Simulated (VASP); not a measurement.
MgI2, 3 atoms in the cell. Symmetry: P-3m1, No. 164, trigonal system. Conventional cell: a = 4.055 Å, b = 4.055 Å, c = 6.740 Å, α = 90.00°, β = 90.00°, γ = 120.00°. Within 3.8 Å of I (site symmetry 3m) lie 3 Mg at 2.88 Å. Mg (site symmetry -3m) has 6 I at 2.88 Å within 3.8 Å. 

```yaml
Program: VASP 6.6.1
Task: single point
Functional: r2SCAN
Potentials_or_basis: VASP PAW PBE potentials, release 64 (I, Mg)
Cutoff: 520 eV
k_mesh: 8 × 8 × 4
Occupations: fermi-dirac, width 0.05 eV
Spin: no spin polarisation
Dipole_correction: no
Further_INCAR_settings: ALGO = Normal; EDIFF = 1e-06; NBANDS = 15
```

Potentials or basis: VASP PAW PBE potentials, release 64 (I, Mg).

Launch:

```bash
$ cat potpaw_PBE.64/I/POTCAR potpaw_PBE.64/Mg/POTCAR > POTCAR
$ cp INCAR.step1 INCAR
$ mpirun -np 1 vasp_std > vasp.out
$ cp INCAR.step2 INCAR
$ mpirun -np 1 vasp_std > vasp.out
```

Hardware: 1 thread of Intel(R) Xeon(R) Platinum 8259CL CPU @ 2.50GHz (Skylake/Cascade Lake), with other jobs on the host.

Question: Estimate the wall time of this run.

Answer: Wall time 3.6 min on 1 thread of Intel(R) Xeon(R) Platinum 8259CL CPU @ 2.50GHz (Skylake/Cascade Lake), with other jobs on the host, peak memory 0.24 GiB. Counts: k points 35.
